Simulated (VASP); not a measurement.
# ZrTeSe in VASP: notebook, part 2 of 2

VASP 6.6.1. Earlier steps stand in the parts before.

### 3 Single point, PBEsol

This run uses another cell than the first one, of 130.61 Å³/atom, 1.028 times its volume.

Contents of INCAR:

```
PREC = Accurate
ENCUT = 520
EDIFF = 1E-7
ISMEAR = -1
SIGMA = 0.02
LREAL = F
LASPH = T
NELM = 80
ALGO = Normal
ISIF = 2
LWAVE = F
LCHARG = F
LDIPOL = T
IDIPOL = 3
DIPOL = 0.5 0.5 0.290
GGA = PS
NBANDS = 19
```

Contents of KPOINTS:

```
Automatic mesh
0
Gamma
  12 12 1
```

Contents of POSCAR:

```
ZrTeSe
1.0
    3.8150832279      0.0000000000      0.0000000000
   -1.9075416139      3.3039589929      0.0000000000
    0.0000000000      0.0000000000     31.0863133048
Zr Se Te
1 1 1
Direct
    0.0000000000      0.0000000000      0.2938305892
    0.3333333333      0.6666666667      0.3415690486
    0.6666666667      0.3333333333      0.2331498020
```

Potentials or basis: VASP PAW PBE potentials, release 64 (Zr_sv, Se, Te).

On the command line:

```
$ cat potpaw_PBE.64/Zr_sv/POTCAR potpaw_PBE.64/Se/POTCAR potpaw_PBE.64/Te/POTCAR > POTCAR
$ mpirun -np 1 vasp_std > vasp.out
```

OUTCAR:

```text
PREC = Accurate
   ENCUT = 520
   EDIFF = 1E-7
   ISMEAR = -1
   LREAL = F
   LASPH = T
   NELM = 80
   ISIF = 2
   GGA = PS

 ion  position               nearest neighbor table
   1  0.000  0.000  0.294-   2 2.66   2 2.66   2 2.66   3 2.90   3 2.90   3 2.90
   2  0.333  0.667  0.342-   1 2.66   1 2.66   1 2.66
   3  0.667  0.333  0.233-   1 2.90   1 2.90   1 2.90

  LATTYP: Found a hexagonal cell.
 ALAT       =     3.8150832279
 C/A-ratio  =     8.1482660922

  Lattice vectors:

 A1 = (   3.8150832279,   0.0000000000,   0.0000000000)
 A2 = (  -1.9075416139,   3.3039589929,   0.0000000000)
 A3 = (   0.0000000000,   0.0000000000,  31.0863133048)

Analysis of symmetry for initial positions (statically):
=====================================================================
 Subroutine PRICEL returns:
 Original cell was already a primitive cell.

 Routine SETGRP: Setting up the symmetry group for a
 hexagonal supercell.

 Subroutine GETGRP returns: Found  6 space group operations
 (whereof  6 operations were pure point group operations)
 out of a pool of 24 trial point group operations.

The static configuration has the point symmetry C_3v.

Analysis of symmetry for dynamics (positions and initial velocities):
=====================================================================
 Subroutine PRICEL returns:
 Original cell was already a primitive cell.

 Routine SETGRP: Setting up the symmetry group for a
 hexagonal supercell.

 Subroutine GETGRP returns: Found  6 space group operations
 (whereof  6 operations were pure point group operations)
 out of a pool of 24 trial point group operations.

The dynamic configuration has the point symmetry C_3v.

 Subroutine INISYM returns: Found  6 space group operations
 (whereof  6 operations are pure point group operations),
 and found     1 'primitive' translations

----------------------------------------------------------------------------------------

                                     Primitive cell

  volume of cell :     391.8392

  direct lattice vectors                    reciprocal lattice vectors
     3.815083228  0.000000000  0.000000000     0.262117480  0.151333597  0.000000000
    -1.907541614  3.303958993  0.000000000     0.000000000  0.302667195  0.000000000
     0.000000000  0.000000000 31.086313305     0.000000000  0.000000000  0.032168498

  length of vectors
     3.815083228  3.815083228 31.086313305     0.302667195  0.302667195  0.032168498

  position of ions in fractional coordinates (direct lattice)
     0.000000000  0.000000000  0.293830589
     0.333333333  0.666666667  0.341569049
     0.666666667  0.333333333  0.233149802

  ion indices of the primitive-cell ions
   primitive index   ion index
                 1           1
                 2           2
                 3           3

----------------------------------------------------------------------------------------

 KPOINTS: Automatic mesh

Automatic generation of k-mesh.
 Grid dimensions read from file:
 generate k-points for:   12   12    1

 Generating k-lattice:

  Cartesian coordinates                     Fractional coordinates (reciprocal lattice)
     0.021843123  0.012611133  0.000000000     0.083333333  0.000000000  0.000000000
     0.000000000  0.025222266  0.000000000     0.000000000  0.083333333  0.000000000
     0.000000000  0.000000000  0.032168498     0.000000000  0.000000000  1.000000000

  Length of vectors
     0.025222266  0.025222266  0.032168498

  Shift w.r.t. Gamma in fractional coordinates (k-lattice)
     0.000000000  0.000000000  0.000000000

 Subroutine IBZKPT returns following result:
 ===========================================

 Found     19 irreducible k-points:

 Following reciprocal coordinates:
            Coordinates               Weight
  0.000000  0.000000  0.000000      1.000000
  0.083333  0.000000  0.000000      6.000000
  0.166667 -0.000000  0.000000      6.000000
  0.250000 -0.000000  0.000000      6.000000
  0.333333  0.000000  0.000000      6.000000
  0.416667  0.000000  0.000000      6.000000
[... 11 lines left out ...]
  0.333333  0.250000  0.000000     12.000000
  0.333333  0.333333  0.000000      2.000000
   k-points           NKPTS =     19   k-points in BZ     NKDIM =     19   number of bands    NBANDS=     19
   number of dos      NEDOS =    301   number of ions     NIONS =      3
   total plane-waves  NPLWV = 188160
   dimension x,y,z NGX =    28 NGY =   28 NGZ =  240
   dimension x,y,z NGXF=    56 NGYF=   56 NGZF=  480
   ions per type =               1   1   1
   NGX,Y,Z   is equivalent  to a cutoff of  12.20, 12.20, 12.83 a.u.
   NGXF,Y,Z  is equivalent  to a cutoff of  24.40, 24.40, 25.67 a.u.
 SYSTEM =  unknown system
   PREC   = accura    normal or accurate (medium, high low for compatibility)
   ISTART =      0    job   : 0-new  1-cont  2-samecut
   ICHARG =      2    charge: 1-file 2-atom 10-const
   ISPIN  =      1    spin polarized calculation?
   LNONCOLLINEAR =      F non collinear calculations
   LSORBIT =      F    spin-orbit coupling
   LASPH  =      T    aspherical Exc in radial PAW
   ENCUT  =  520.0 eV  38.22 Ry    6.18 a.u.   7.09  7.09 57.80*2*pi/ulx,y,z
   NELM   =     80;   NELMIN=  2; NELMDL= -5     # of ELM steps
   EDIFF  = 0.1E-06   stopping-criterion for ELM
   LREAL  =      F    real-space projection
   EDIFFG = 0.1E-05   stopping-criterion for IOM
   NSW    =      0    number of steps for IOM
   IBRION =     -1    ionic relax: 0-MD 1-quasi-New 2-CG
   NFREE  =      0    steps in history (QN), initial steepest desc. (CG)
   ISIF   =      2    stress and relaxation
   ISYM   =      2    0-nonsym 1-usesym 2-fastsym
   POTIM  = 0.5000    time-step for ionic-motion
   TEBEG  =    0.0;   TEEND  =   0.0 temperature during run
   PSTRESS=    0.0 pullay stress
   NELECT =      24.0000    total number of electrons
   NUPDOWN=      -1.0000    fix difference up-down
   EMIN   =  10.00;   EMAX   =-10.00  energy-range for DOS
   EFERMI =   0.00;   METHOD = LEGACY
   ISMEAR =    -1;   SIGMA  =   0.02  broadening in eV -4-tet -1-fermi 0-gaus
   EFERMI_NEDOS =   21; number of points for ismear=-14 and -15
   IALGO  =     38    algorithm
   IMIX   =      4    mixing-type and parameters
     AMIX     =   0.40;   BMIX     =  1.00
     AMIX_MAG =   1.60;   BMIX_MAG =  1.00
  volume/ion in A,a.u.               =     130.61       881.42
  Fermi-wavevector in a.u.,A,eV,Ry     =   0.645321  1.219480  5.666003  0.416439
  Thomas-Fermi vector in A             =   1.712939
   LORBIT       =      0    0 simple, 1 ext, 2 COOP (PROOUT), +10 PAW based schemes
   GGA     = PS    functional components
   LHFCALC =     F    Hartree Fock is set to
   AEXX    =    0.0000 exact exchange contribution
   IVDW    =     0    specifies the selected vdW correction
   LEPSILON=     F    determine dielectric tensor
   LRPA    =     F    only Hartree local field effects (RPA)
 non-spin polarized calculation
  energy-cutoff  :      520.00
  volume of cell :      391.84
 maximum number of plane-waves:     10611
   NGX = 15   NGY = 15   NGZ =115

 dipolmoment           0.000000      0.000000     -0.008879 electrons x Angstroem

 number of electron      24.0000001 magnetization

 dipolmoment           0.000000      0.000000      0.000550 electrons x Angstroem

 Free energy of the ion-electron system (eV)
  ---------------------------------------------------
  ext. energy  EPLUGINS =         0.00000000
  ---------------------------------------------------
  free energy    TOTEN  =       -19.70348866 eV

  energy without entropy =      -19.70126282  energy(sigma->0) =      -19.70237574

 E-fermi :  -2.7052     XC(G=0):  -2.3614

 val. band max:       -2.7184694968   @ k =   0.5000  -0.0000   0.0000
 cond. band min:      -2.6780265474   @ k =   0.4167   0.0000   0.0000
 fundamental gap:      0.0404429494
 Fermi energy:        -2.7051690649

 k-point     1 :       0.0000    0.0000    0.0000
  band No.  band energies     occupation
      1     -52.1953      2.00000
      2     -30.2772      2.00000
      3     -30.1972      2.00000
      4     -30.1972      2.00000
      5     -15.9508      2.00000
      6     -14.0076      2.00000
[... 395 lines left out ...]
      6     -12.9177      2.00000
[... 11 lines left out ...]
     18       3.0988      0.00000
     19       4.2689      0.00000

------------------------ aborting loop because EDIFF is reached ----------------------------------------

 vacuum level on the upper side and lower side of the slab       (xc-potential included)        -0.003        -0.011

  FORCE on cell =-STRESS in cart. coord.  units (eV):
  Direction    XX          YY          ZZ          XY          YZ          ZX
  --------------------------------------------------------------------------------------
  -------------------------------------------------------------------------------------
  Total        0.0593864      0.0593864      0.0818553      0.0000000     -0.0000000      0.0000000
  in kB        0.2428229      0.2428229      0.3346951      0.0000000     -0.0000000      0.0000000
  external PRESSURE =       0.2734469 kB  Pullay stress =       0.0000000 kB

 VOLUME and BASIS-vectors are now :
 -----------------------------------------------------------------------------
  energy-cutoff  :      520.00
  volume of cell :      391.84
      direct lattice vectors                 reciprocal lattice vectors
     3.815083228  0.000000000  0.000000000     0.262117480  0.151333597  0.000000000
    -1.907541614  3.303958993  0.000000000     0.000000000  0.302667195  0.000000000
     0.000000000  0.000000000 31.086313305     0.000000000  0.000000000  0.032168498

 POSITION                                       TOTAL-FORCE (eV/Angst)
 -----------------------------------------------------------------------------------
      0.00000      0.00000      9.13411         0.000000      0.000000      0.001044
     -0.00000      2.20264     10.61812         0.000000     -0.000000      0.027624
      1.90754      1.10132      7.24777        -0.000000      0.000000     -0.028668
 -----------------------------------------------------------------------------------
    total drift:                                0.000000     -0.000000     -0.000038

  FREE ENERGIE OF THE ION-ELECTRON SYSTEM (eV)
  ---------------------------------------------------
  free  energy   TOTEN  =       -19.7034886585 eV

  energy  without entropy=      -19.7012628156  energy(sigma->0) =      -19.70237574

 vacuum level on the upper side and lower side of the slab         2.244         2.235
```

stdout:

```text
POSCAR found type information on POSCAR ZrSeTe
 POSCAR found :  3 types and       3 ions
 scaLAPACK will be used
 -----------------------------------------------------------------------------
|                                                                             |
|                                                                             |
|     You enforced a specific xc type in the INCAR file but a different       |
|     I HOPE YOU KNOW WHAT YOU ARE DOING!                                     |
|                                                                             |
 -----------------------------------------------------------------------------

 LDA part: xc-table for (Slater+PW92), standard interpolation
 POSCAR, INCAR and KPOINTS ok, starting setup
 FFT: planning ... GRIDC
 FFT: planning ... GRID_SOFT
 FFT: planning ... GRID
 WAVECAR not read
 entering main loop
```

It took 2.3 min on 1 thread of Intel Xeon 6975P-C (Granite Rapids), shared host; peak memory 0.56 GiB.

What came out:

```
Free energy            : -19.7035 eV
Largest force          : 0.029 eV/Å
Band gap on the k mesh : zero (band 12 reaches -2.31 eV, above the bottom of band 13 at -2.72 eV)
```

Forces on the atoms (eV/Å):
```
Zr   0.000  0.000  0.001
Se   0.000  0.000  0.028
Te   0.000  0.000 -0.029
```

Caveat: the PAW data sets were made with another functional, which shifts forces and pressure a little; spin-orbit coupling is left out, which moves the levels of the heavy elements.
